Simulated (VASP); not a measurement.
# SrO (P6_3/mmc) in VASP: dielectric tensor with PBE

Aim: the dielectric tensor of SrO with PBE.

Everything below comes from runs of VASP 6.6.1. Logs are shortened: lines on timing, memory, paths and dates and some standing lists are left out, and cuts for length are marked.

## 1. The cell of the first run

Symmetry: P6_3/mmc, No. 194, hexagonal system. The conventional cell has a = 4.270 Å, b = 4.270 Å, c = 5.144 Å, α = 90.00°, β = 90.00°, γ = 120.00°. Sr (site symmetry -6m2) has 5 O at 2.47 to 2.57 Å within 3.3 Å. O (site symmetry -6m2) has 5 Sr at 2.47 to 2.57 Å within 3.3 Å.

## 2. Dielectric tensor, PBE

File INCAR:

```
SYSTEM = SrO
PREC = Accurate
ENCUT = 520
EDIFF = 1E-8
ISMEAR = 0
SIGMA = 0.01
LREAL = .False.
LASPH = .True.
NELM = 100
ALGO = Normal
ISIF = 2
LWAVE = .False.
LCHARG = .False.
GGA = PE
LEPSILON = .True.
```

File KPOINTS:

```
regular mesh
0
Gamma
  6 6 4
  0 0 0
```

File POSCAR:

```
SrO
1.0
    4.2700252752      0.0000000000      0.0000000000
   -2.1350126376      3.6979503631      0.0000000000
    0.0000000000      0.0000000000      5.1444569814
Sr O
2 2
Direct
    0.3333333333      0.6666666667      0.2500000000
    0.6666666667      0.3333333333      0.7500000000
    0.6666666667      0.3333333333      0.2500000000
    0.3333333333      0.6666666667      0.7500000000
```

Potentials or basis: VASP PAW PBE potentials, release 64 (Sr_sv, O).

Command:

```console
$ cat potpaw_PBE.64/Sr_sv/POTCAR potpaw_PBE.64/O/POTCAR > POTCAR
$ mpirun -np 1 vasp_std > vasp.out
```

OUTCAR:

```text
SYSTEM = SrO
   PREC = Accurate
   ENCUT = 520
   EDIFF = 1E-8
   ISMEAR = 0
   LREAL = .False.
   LASPH = .True.
   NELM = 100
   ISIF = 2
   GGA = PE
   LEPSILON = .True.

 ion  position               nearest neighbor table
   1  0.333  0.667  0.250-   3 2.47   3 2.47   3 2.47   4 2.57   4 2.57   2 3.56   2 3.56   2 3.56
                             2 3.56   2 3.56   2 3.56
   2  0.667  0.333  0.750-   4 2.47   4 2.47   4 2.47   3 2.57   3 2.57   1 3.56   1 3.56   1 3.56
                             1 3.56   1 3.56   1 3.56
   3  0.667  0.333  0.250-   1 2.47   1 2.47   1 2.47   2 2.57   2 2.57
   4  0.333  0.667  0.750-   2 2.47   2 2.47   2 2.47   1 2.57   1 2.57

  LATTYP: Found a hexagonal cell.
 ALAT       =     4.2700252752
 C/A-ratio  =     1.2047837307

  Lattice vectors:

 A1 = (   4.2700252752,   0.0000000000,   0.0000000000)
 A2 = (  -2.1350126376,   3.6979503631,   0.0000000000)
 A3 = (   0.0000000000,   0.0000000000,   5.1444569814)

Analysis of symmetry for initial positions (statically):
=====================================================================
 Subroutine PRICEL returns:
 Original cell was already a primitive cell.

 Routine SETGRP: Setting up the symmetry group for a
 hexagonal supercell.

 Subroutine GETGRP returns: Found 24 space group operations
 (whereof 12 operations were pure point group operations)
 out of a pool of 24 trial point group operations.

The static configuration has the point symmetry D_3d.
 The point group associated with its full space group is D_6h.

Analysis of symmetry for dynamics (positions and initial velocities):
=====================================================================
 Subroutine PRICEL returns:
 Original cell was already a primitive cell.

 Routine SETGRP: Setting up the symmetry group for a
 hexagonal supercell.

 Subroutine GETGRP returns: Found 24 space group operations
 (whereof 12 operations were pure point group operations)
 out of a pool of 24 trial point group operations.

The dynamic configuration has the point symmetry D_3d.
 The point group associated with its full space group is D_6h.

 Subroutine INISYM returns: Found 24 space group operations
 (whereof 12 operations are pure point group operations),
[... 649 lines left out ...]
      2.13501      1.23265      3.85834         0.000000     -0.000000      0.000000
      2.13501      1.23265      1.28611         0.000000     -0.000000      0.000000
     -0.00000      2.46530      3.85834        -0.000000      0.000000      0.000000
 -----------------------------------------------------------------------------------
    total drift:                               -0.000000      0.000000     -0.000000

  FREE ENERGIE OF THE ION-ELECTRON SYSTEM (eV)
  ---------------------------------------------------
  free  energy   TOTEN  =       -23.8944411727 eV

  energy  without entropy=      -23.8944411727  energy(sigma->0) =      -23.89444117

 HEAD OF MICROSCOPIC STATIC DIELECTRIC TENSOR (INDEPENDENT PARTICLE, excluding Hartree and local field effects)
 ------------------------------------------------------
           3.624730     0.000000    -0.000000
           0.000000     3.624730     0.000000
           0.000000     0.000000     3.554897
 ------------------------------------------------------

 Free energy of the ion-electron system (eV)
  ---------------------------------------------------
  ---------------------------------------------------
  free energy    TOTEN  =        -0.58915127 eV

  energy without entropy =       -0.58915127

------------------------ aborting loop because EDIFF is reached ----------------------------------------

--------------------------------------- Ionic step        2  -------------------------------------------

------------------------ aborting loop because EDIFF is reached ----------------------------------------

--------------------------------------- Ionic step        3  -------------------------------------------

 Free energy of the ion-electron system (eV)
  ---------------------------------------------------
  ---------------------------------------------------
  free energy    TOTEN  =        -0.60550704 eV

  energy without entropy =       -0.60550704

------------------------ aborting loop because EDIFF is reached ----------------------------------------

 PIEZOELECTRIC TENSOR FIELD DIRECTION 3  (e Angst)
 -----------------------------------------------------------------------------
     0.00042  0.00000 -0.00000           ( -0.00006  0.00000  0.00000)
     0.00000  0.00042  0.00000           (  0.00000 -0.00006  0.00000)
     0.00000  0.00000 -0.00512           (  0.00000  0.00000 -0.00005)

 PIEZOELECTRIC TENSOR FIELD DIRECTION 3  (C/m^2)
 -----------------------------------------------------------------------------
     0.00008  0.00000 -0.00000
     0.00000  0.00008  0.00000
     0.00000  0.00000 -0.00101

 MACROSCOPIC STATIC DIELECTRIC TENSOR (including local field effects in DFT)
 ------------------------------------------------------
           3.353822     0.000000     0.000000
           0.000000     3.353822     0.000000
           0.000000    -0.000000     3.447622
 ------------------------------------------------------

 PIEZOELECTRIC TENSOR (including local field effects)  for field in x, y, z        (e  Angst)
          XX          YY          ZZ          XY          YZ          ZX
  --------------------------------------------------------------------------------
  x     0.00000     0.00000     0.00000     0.00000     0.00000     0.00000
  y     0.00000     0.00000     0.00000     0.00000     0.00000     0.00000
  z     0.00000     0.00000     0.00000     0.00000     0.00000     0.00000

 PIEZOELECTRIC TENSOR (including local field effects)  for field in x, y, z        (C/m^2)
          XX          YY          ZZ          XY          YZ          ZX
  --------------------------------------------------------------------------------
  x     0.00000     0.00000     0.00000     0.00000     0.00000     0.00000
  y     0.00000     0.00000     0.00000     0.00000     0.00000     0.00000
  z     0.00000     0.00000     0.00000     0.00000     0.00000     0.00000

 BORN EFFECTIVE CHARGES (including local field effects) (in |e|, cummulative output)
 ---------------------------------------------------------------------------------
 ion    1
    1     2.10529     0.00000     0.00000
    2     0.00000     2.10529     0.00000
    3     0.00000    -0.00000     2.42675
 ion    2
    1     2.10529     0.00000     0.00000
    2     0.00000     2.10529     0.00000
    3     0.00000     0.00000     2.42675
 ion    3
    1    -2.10529     0.00000     0.00000
    2     0.00000    -2.10529     0.00000
    3     0.00000     0.00000    -2.42675
 ion    4
    1    -2.10529     0.00000     0.00000
    2     0.00000    -2.10529     0.00000
    3     0.00000     0.00000    -2.42675
```

Run time: 3.8 min. Hardware: 1 thread of Intel Xeon 6975P-C (Granite Rapids), shared host; peak memory 0.33 GiB.

What came out:

* Band gap on the k mesh: 2.64 eV
* Electronic dielectric tensor (diagonal): 3.35, 3.35, 3.45
* Born charges (mean of the diagonal): Sr +2.21; O -2.21 e

Electronic dielectric tensor:
```
3.35 0.00 0.00
0.00 3.35 0.00
0.00 0.00 3.45
```

Born effective charge tensors (e):
atom 1, Sr
```
2.11 0.00 0.00
0.00 2.11 0.00
0.00 0.00 2.43
```
atom 2, Sr
```
2.11 0.00 0.00
0.00 2.11 0.00
0.00 0.00 2.43
```
atom 3, O
```
-2.11  0.00  0.00
 0.00 -2.11  0.00
 0.00  0.00 -2.43
```
atom 4, O
```
-2.11  0.00  0.00
 0.00 -2.11  0.00
 0.00  0.00 -2.43
```
